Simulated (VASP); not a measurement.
**GaN: single point with PBE**

The system is GaN.

```
CELL_PARAMETERS angstrom
0.11822 2.33486 2.33486
2.33486 0.11822 2.33486
2.33486 2.33486 0.11822
ATOMIC_POSITIONS crystal
Ga 0.00000 0.00000 0.00000
N 0.75000 0.75000 0.75000
```

This cell differs from its parent crystal: ratio of the length along [111] to the lengths across it x 1.08, volume and fractional coordinates fixed.

* Program: VASP 6.6.1
* Task: single point
* Functional: PBE
* Potentials or basis: VASP PAW PBE potentials, release 64 (Ga_d, N)
* Cutoff: 520 eV
* k mesh: 12 × 12 × 12
* Occupations: gaussian, width 0.05 eV
* Spin: no spin polarisation

```
Pressure               : 1.6 GPa
Largest force          : 0.406 eV/Å
Band gap on the k mesh : 1.29 eV, direct
```

Forces on the atoms (eV/Å):
```
Ga  -0.234 -0.234 -0.234
N    0.234  0.234  0.234
```

Stress tensor (GPa, compression positive):
```
 1.57 -8.42 -8.42
-8.42  1.57 -8.42
-8.42 -8.42  1.57
```

Levels at points of the mesh, in eV from the valence-band top:
```csv
k point,band 5,band 6,band 7,band 8,band 9,band 10,band 11,band 12,band 13,band 14
"(0.00, 0.00, 0.00)",-13.25,-13.25,-0.35,0.00,0.00,1.29,9.05,10.66,10.66,16.81
"(0.50, 0.00, 0.00)",-13.19,-11.89,-6.94,-1.18,-1.11,4.08,8.38,9.70,10.39,15.19
"(0.50, 0.50, 0.00)",-13.18,-11.56,-6.12,-2.98,-2.42,3.15,6.50,11.18,13.51,13.82
"(0.50, 0.50, 0.50)",-13.22,-12.29,-7.06,-0.71,-0.71,4.94,8.11,10.83,10.83,15.86
```

Run time: 96 s on 1 thread of Intel(R) Xeon(R) Platinum 8259CL CPU @ 2.50GHz (Skylake/Cascade Lake), on a shared host, peak memory 0.21 GiB.
